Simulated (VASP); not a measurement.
Wanted: the native input for a VASP 6.6.1 run.

| Item | Value |
| --- | --- |
| Task | single point |
| Functional | PBE |
| Potentials or basis | VASP PAW PBE potentials, release 64 (Te, Pb_d) |
| Cutoff | 500 eV |
| k mesh | 8 × 8 × 8 |
| Occupations | gaussian, width 0.02 eV |
| Spin | no spin polarisation |
| Dipole correction | no |
| Further INCAR settings | ALGO = Normal; EDIFF = 1e-06; NBANDS = 17 |

The structure of TePb lies in POSCAR:

```
TePb
1.0
    0.0000000000      3.2848050034      3.2848050034
    3.2848050034      0.0000000000      3.2848050034
    3.2848050034      3.2848050034      0.0000000000
Te Pb
1 1
Direct
    0.0000000000      0.0000000000      0.0000000000
    0.5000000000      0.5000000000      0.5000000000
```

The input as run:

INCAR

```
SYSTEM = TePb
PREC = Accurate
ENCUT = 500
EDIFF = 1E-6
ISMEAR = 0
SIGMA = 0.02
LREAL = .False.
LASPH = .True.
NELM = 120
ALGO = Normal
ISIF = 2
LWAVE = .False.
LCHARG = .False.
GGA = PE
NBANDS = 17
GGA_COMPAT = .False.
```

KPOINTS

```
regular mesh
0
Gamma
  8 8 8
  0 0 0
```

Potentials or basis: VASP PAW PBE potentials, release 64 (Te, Pb_d).

Command:

```console
$ cat potpaw_PBE.64/Te/POTCAR potpaw_PBE.64/Pb_d/POTCAR > POTCAR
$ mpirun -np 1 vasp_std > vasp.out
```

It gave:

```yaml
Pressure: -0.1 GPa
Band_gap_on_the_k_mesh: 0.83 eV
```

Caveat: spin-orbit coupling is left out, which moves the levels of the heavy elements.

Wall time 27 s on 1 thread of Intel Xeon 8481C, on a shared host, peak memory 0.22 GiB.
